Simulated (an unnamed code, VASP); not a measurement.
# Al2Ru: VASP beside the unnamed code

```xyz
6
Lattice="0.0000 4.1061 4.5142 2.2100 0.0000 4.5142 2.2100 4.1061 0.0000" Properties=species:S:1:pos:R:3 pbc="T T T"
Al    1.1050    0.6479    2.2571
Al    1.1050    3.4582    2.2571
Al    2.2100    1.4051    4.5142
Al    2.2100    6.8072    4.5142
Ru    3.3151    6.1592    6.7713
Ru    2.2100    4.1061    4.5142
```

Change from the starting cell: volume 13.655 Å^3 an atom, stretch along a over the lengths across it, relative to the relaxed cell 0.9135.

Alike in both runs: task single point; functional LDA; k mesh 10 × 10 × 10; occupations gaussian, width 0.03 eV; no spin polarisation.

```csv
,VASP,unnamed code
version,VASP 6.6.1,unnamed code
potentials or method,"VASP PAW LDA potentials, release 64 (Al, Ru_pv)","scalar-relativistic, plane waves, PAW"
plane-wave cutoff (eV),520,420
valence electrons in the cell,40,44
```

```csv
,VASP,unnamed code,unnamed code less VASP
gap on the k mesh at the Fermi level (eV),none,none,-
pressure (GPa),-1.7,-2.1,-0.43
"traceless stress, the component that is largest in VASP (GPa)",16.56,16.50,-0.056
rms of the force components (eV/Å),0.167,0.166,-0.0006
```

The unnamed code warns that its potentials were made for another functional, while VASP's fit it. LDA's correlation is that of Perdew and Zunger in VASP and of Perdew and Wang (1992) in the unnamed code. Atom by atom the forces differ by 0.001 eV/Å (rms over components). A gap of «none» marks a metal or a gap that the smearing closes. VASP's potentials hold 40 valence electrons a cell and the unnamed code's 44, so a difference there can come from the potentials and not from the codes.

Cost of the runs:

|  | VASP | unnamed code |
| --- | --- | --- |
| wall time | not given | 13 s |
| run on | 1 core | 4 threads |
| processor | Intel Xeon 6975P-C (Granite Rapids) | Arm Neoverse N1 |
| launch command | `mpirun -np 1 vasp_std > vasp.out` | `dft run input.yaml --threads 4 --pin off --max-ram 8192MiB --backend cpu --events-out ev --progress --plain --runs-dir out` |

Each run was timed once on a host shared with other jobs, which can slow it. A run may also have computed things that aren't shown. The unnamed code was a development build. These times show the scale of the cost.
